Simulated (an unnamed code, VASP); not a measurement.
# Sn in VASP and in the unnamed code

```
CELL_PARAMETERS angstrom
-3.11253 3.11253 1.53553
3.11253 -3.11253 1.53553
3.11253 3.11253 -1.53553
ATOMIC_POSITIONS crystal
Sn 0.75000 0.25000 0.50000
Sn 0.00000 0.00000 0.00000
```

Change from the starting cell: strain +0.050 along x and y, -0.050 along z, atoms carried along.

Alike in both runs: task single point; functional PBE; k mesh 22 × 22 × 22; occupations gaussian, width 0.15 eV; no spin polarisation.

```csv
,VASP,unnamed code
version,VASP 6.6.1,unnamed code
potentials or method,"VASP PAW PBE potentials, release 64 (Sn_d)","scalar-relativistic, plane waves, PAW"
plane-wave cutoff (eV),520,420
valence electrons in the cell,28,28
```

```csv
,VASP,unnamed code,unnamed code less VASP
gap on the k mesh at the Fermi level (eV),none,none,-
pressure (GPa),-1.5,-1.4,+0.06
"traceless stress, the component that is largest in VASP (GPa)",3.60,3.60,+0.002
```

A gap of «none» marks a metal or a gap that the smearing closes. The functional is the same, so the differences come from potentials, cutoffs and numerics.

How long it took:

- unnamed code: 20 s of wall time on 2 threads of an Intel Xeon Platinum 8375C (Ice Lake), started by `dft run input.yaml --threads 2 --pin off --max-ram 5120MiB --backend cpu --events-out ev --progress --plain --runs-dir out`.

Each run was timed once on a shared host, so it is rough. A run may also have computed things that aren't shown. The unnamed code was a development build.
